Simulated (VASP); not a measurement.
Wanted: the native input for a VASP 6.6.1 run.

```yaml
Task: single point
Functional: PBE
Potentials_or_basis: VASP PAW PBE potentials, release 64 (Te)
Cutoff: 500 eV
k_mesh: 8 × 8 × 5
Occupations: fermi-dirac, width 0.15 eV
Spin: no spin polarisation
Dipole_correction: no
Further_INCAR_settings: ALGO = Normal; EDIFF = 1e-06; NBANDS = 16
```

The structure of Te lies in POSCAR:

```
Te
1.0
    4.4932443129      0.0000000000      0.0000000000
   -2.2466221564      3.8912665970      0.0000000000
    0.0000000000      0.0000000000      5.9761965221
Te
3
Direct
    0.2690000000      0.0000000000      0.3333333333
    0.0000000000      0.2690000000      0.6666666667
    0.7310000000      0.7310000000      0.0000000000
```

The input as run:

INCAR

```
SYSTEM = Te
ALGO = Normal
EDIFF = 1E-6
ENCUT = 500
GGA = PE
GGA_COMPAT = .FALSE.
ISIF = 2
ISMEAR = -1
LASPH = .TRUE.
LCHARG = .TRUE.
LELF = .TRUE.
LREAL = .FALSE.
LVHAR = .TRUE.
LWAVE = .FALSE.
NBANDS = 16
NELM = 120
PREC = Accurate
SIGMA = 0.15
```

KPOINTS

```
k-points
0
G
  8 8 5
  0 0 0
```

Potentials or basis: VASP PAW PBE potentials, release 64 (Te).

The run is started by

```console
$ cat potpaw_PBE.64/Te/POTCAR > POTCAR
$ mpirun -np 1 vasp_std > vasp.out
```

It gave:

```
Pressure               : 0.2 GPa
Largest force          : 0.047 eV/Å
Band gap on the k mesh : 0.67 eV (least direct gap 0.86 eV)
```

Caveat: spin-orbit coupling is left out, which moves the levels of the heavy elements.

It took 77 s on 1 thread of Intel(R) Xeon(R) Processor (Emerald Rapids) (shared host), peak memory 0.25 GiB.
